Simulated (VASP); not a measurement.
Input of a VASP 6.6.1 run:

File INCAR:

```
PREC = Accurate ; ENCUT = 500
EDIFF = 1E-7 ; ISMEAR = 0
SIGMA = 0.1 ; LREAL = F
LASPH = T ; NELM = 200
ALGO = Normal ; ISIF = 3
LWAVE = F ; LCHARG = F
GGA = PE ; IBRION = 2
NSW = 90 ; EDIFFG = -0.04
GGA_COMPAT = F ; NELMIN = 4
LMAXMIX = 6
```

The input KPOINTS:

```
regular mesh
0
Gamma
  3 3 4
```

File POSCAR:

```
HoAlTe3
1.0
    6.1604034700      0.0000000000      0.0000000000
   -3.0802017400      5.3350659100      0.0000000000
    0.0000000000      0.0000000000      4.3396989900
Ho Al Te
1 1 3
Direct
    0.0000000000      0.0000000000      0.0000000000
    0.0000000000      0.0000000000      0.5000000000
    0.5000000000      0.0000000000      0.5000000000
    0.0000000000      0.5000000000      0.5000000000
    0.5000000000      0.5000000000      0.5000000000
```

Potentials or basis: VASP PAW PBE potentials, release 64 (Ho_3, Al, Te), 4f in core.

Run with:

```sh
$ cat potpaw_PBE.64/Ho_3/POTCAR potpaw_PBE.64/Al/POTCAR potpaw_PBE.64/Te/POTCAR > POTCAR
$ mpirun -np 1 vasp_std > vasp.out
```

(1) Predict the relaxed cell.

(2) Predict the relaxed volume.

(3) What does it give for the band gap on the k mesh?

(4) Estimate the space group after relaxing (to 0.1 Å).

## Answers

(1) a = 6.348 Å, b = 6.348 Å, c = 5.431 Å, α = 90.00°, β = 90.00°, γ = 120.00°.

(2) 37.91 Å³/atom.

(3) zero (bands 15 and 16 overlap by 1.63 eV).

(4) P6/mmm (No. 191).

Caveat: the k points lie up to 0.38 Å⁻¹ apart in the final cell, too coarse for converged energies and pressures of a metal; the volume moved by over 15 % at a fixed basis, so the end points are rough; spin-orbit coupling is left out, which moves the levels of the heavy elements; the 4f electrons are frozen in the core, so they carry no moment and show no levels.

Time and hardware: the PBE cell relaxation behind this (5 atoms in its input) took 2 min of wall time on one MPI rank of Intel Xeon 6975P-C (Granite Rapids). The host was shared, so the time is rough.
